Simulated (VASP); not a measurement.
# C: single point with PBEsol

The system is C.

```
C
1.0
     1.25342    0.72366   10.62608
    -1.25342    0.72366   10.62608
     0.00000   -1.44733   10.62608
C
10
Direct
  0.02482 0.02482 0.02482
  0.97518 0.97518 0.97518
  0.10869 0.10869 0.10869
  0.89131 0.89131 0.89131
  0.15837 0.15837 0.15837
  0.84163 0.84163 0.84163
  0.37486 0.37486 0.37486
  0.62514 0.62514 0.62514
  0.42532 0.42532 0.42532
  0.57468 0.57468 0.57468
```

This cell differs from its parent crystal: strain +0.0300 x Voigt [0, 0, 1, 0, 0, 0].

```
Program                : VASP 6.6.1
Task                   : single point
Functional             : PBEsol
Potentials or basis    : VASP PAW PBE potentials, release 64 (C)
Cutoff                 : 800 eV
k mesh                 : 12 × 12 × 12
Occupations            : gaussian, width 0.05 eV
Spin                   : no spin polarisation
Dipole correction      : no
Second try             : timeout
Further INCAR settings : ALGO = Normal; EDIFF = 1e-06; NBANDS = 31
```

| Property | Result |
| --- | --- |
| Pressure | -11.8 GPa |
| Largest force | 0.033 eV/Å |
| Band gap on the k mesh | 4.44 eV (least direct gap 4.67 eV) |

Forces on the atoms (eV/Å):
```
C    0.000  0.000  0.028
C    0.000  0.000 -0.028
C    0.000  0.000 -0.033
C    0.000  0.000  0.033
C    0.000  0.000 -0.031
C    0.000  0.000  0.031
C    0.000  0.000 -0.009
C    0.000  0.000  0.009
C    0.000  0.000  0.006
C    0.000  0.000 -0.006
```

Stress tensor (GPa, compression positive):
```
 -0.79   0.00   0.00
  0.00  -0.79   0.00
  0.00   0.00 -33.86
```

Levels at points of the mesh, in eV from the valence-band top:
```tsv
k point	band 17	band 18	band 19	band 20	band 21	band 22	band 23	band 24
(0.00, 0.00, 0.00)	-1.13	-0.21	0.00	0.00	4.67	5.57	5.57	6.86
(0.50, 0.00, 0.00)	-4.36	-4.31	-3.57	-3.01	5.00	5.01	5.64	5.66
(0.50, 0.50, 0.00)	-4.20	-4.09	-3.43	-3.42	4.82	4.86	5.63	5.63
(0.50, 0.50, 0.50)	-0.40	-0.40	-0.36	-0.36	5.95	5.97	5.99	5.99
```

Wall time 16 min on 8 MPI ranks on Intel(R) Xeon(R) 6975P-C (Granite Rapids) (shared host), peak memory 1.9 GiB a rank.

Caveat: the cell differs from its parent crystal (strain +0.0300 x Voigt [0, 0, 1, 0, 0, 0]); the stress differs along the axes, from -34 to -1 GPa; the PAW data sets were made with another functional, which shifts forces and pressure a little. A k mesh can miss the band edges.
